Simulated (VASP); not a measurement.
## H3CCl: single point with PBE+D3(BJ)

System: H3CCl.

```
C Cl H
1.0
     8.38152    0.00000    0.00000
     0.00000    8.38152    0.00000
     0.00000    0.00000    8.38152
C Cl H
8 8 24
Direct
  0.44509 0.43784 0.51762
  0.73815 0.39265 0.02918
  0.85473 0.88426 0.84466
  0.95476 0.01964 0.33112
  0.40246 0.96035 0.58072
  0.94479 0.48799 0.47884
  0.19547 0.27868 0.05415
  0.32989 0.82363 0.12223
  0.51536 0.54716 0.69150
  0.68471 0.55974 0.14641
  0.05056 0.78847 0.79778
  0.81509 0.88207 0.41970
  0.50018 0.04217 0.77800
  0.98618 0.31935 0.61452
  0.29045 0.22436 0.24189
  0.26412 0.73962 0.31198
  0.53962 0.45894 0.42369
  0.43719 0.30813 0.53806
  0.32565 0.48049 0.48618
  0.85720 0.40656 0.98368
  0.74553 0.28628 0.10876
  0.65522 0.36973 0.93274
  0.79019 0.93360 0.74423
  0.78555 0.78744 0.90281
  0.88531 0.97376 0.93311
  0.05570 0.03455 0.40874
  0.97296 0.97060 0.21846
  0.89949 0.14324 0.31121
  0.49139 0.95446 0.48230
  0.37499 0.83720 0.60866
  0.30734 0.03922 0.52708
  0.81540 0.51608 0.49289
  0.99895 0.60784 0.50840
  0.97845 0.44677 0.35665
  0.15379 0.40276 0.07329
  0.28642 0.25210 0.95790
  0.10200 0.19481 0.03516
  0.21765 0.80797 0.04462
  0.36995 0.94568 0.10861
  0.42427 0.74911 0.09101
```

```
Program             : VASP 6.6.1
Task                : single point
Functional          : PBE
Dispersion          : D3(BJ)
Potentials or basis : VASP PAW PBE potentials, release 64 (C, Cl, H)
Cutoff              : 520 eV
k mesh              : 1 × 1 × 1
Occupations         : fermi-dirac, width 0.02 eV
Spin                : no spin polarisation
```

The pressure is -1.4 GPa and the largest force is 3.063 eV/Å. The band gap on the k mesh is 4.91 eV and the dispersion energy per atom is -0.054 eV.

Forces on the atoms (eV/Å):
```
C    0.932 -0.011 -0.433
C    0.195 -1.229  0.856
C    0.702 -1.350  0.862
C   -1.916  1.782  0.906
C    0.915  0.857 -0.312
C   -0.565  0.421  0.063
C    1.600  0.093  0.074
C   -2.976 -0.331 -0.644
Cl  -0.324 -0.424 -0.335
Cl  -0.073  0.173 -0.126
Cl  -1.078  0.574 -0.185
Cl   0.043  0.469  0.047
Cl  -1.141 -0.403 -1.989
Cl   0.081  1.104 -0.377
Cl  -0.109  0.115 -0.363
Cl   0.262  0.853 -0.302
H   -1.094 -0.032  0.526
H    0.200  0.268  0.517
H    0.330  0.151 -0.058
H    0.555  0.449 -0.445
H   -0.339  0.396 -0.216
H   -0.326  0.176 -0.183
H    0.375 -0.023 -0.517
H    0.158  0.424 -0.258
H   -0.067  0.326  0.111
H    0.494 -0.242  0.111
H    0.953 -0.778 -1.673
H    0.242 -1.283  0.504
H    0.327  0.243  0.852
H   -0.542  0.003  0.339
H    0.331 -0.531  1.331
H    0.488 -0.598 -0.345
H    0.336 -1.299  0.150
H   -0.298  0.323  0.712
H    0.282 -0.440 -0.596
H   -0.676  0.862  0.679
H   -1.025 -0.471 -0.003
H    1.589  0.081  0.564
H   -0.111  0.579  1.032
H    1.267 -1.279 -0.876
```

Stress tensor (GPa, compression positive):
```
-0.98  0.16 -0.38
 0.16 -1.64  0.41
-0.38  0.41 -1.52
```

Levels at points of the mesh, in eV from the valence-band top:
```tsv
k point	band 52	band 53	band 54	band 55	band 56	band 57	band 58	band 59	band 60	band 61
(0.00, 0.00, 0.00)	-0.21	-0.17	-0.14	-0.10	0.00	4.90	5.53	5.74	5.82	5.91
```

It took 2.3 min on 1 thread of Intel Xeon 8481C, on a shared host, peak memory 0.51 GiB.

Caveat: the k points lie up to 0.75 Å⁻¹ apart; the atoms stand as in a frame of molecular dynamics.
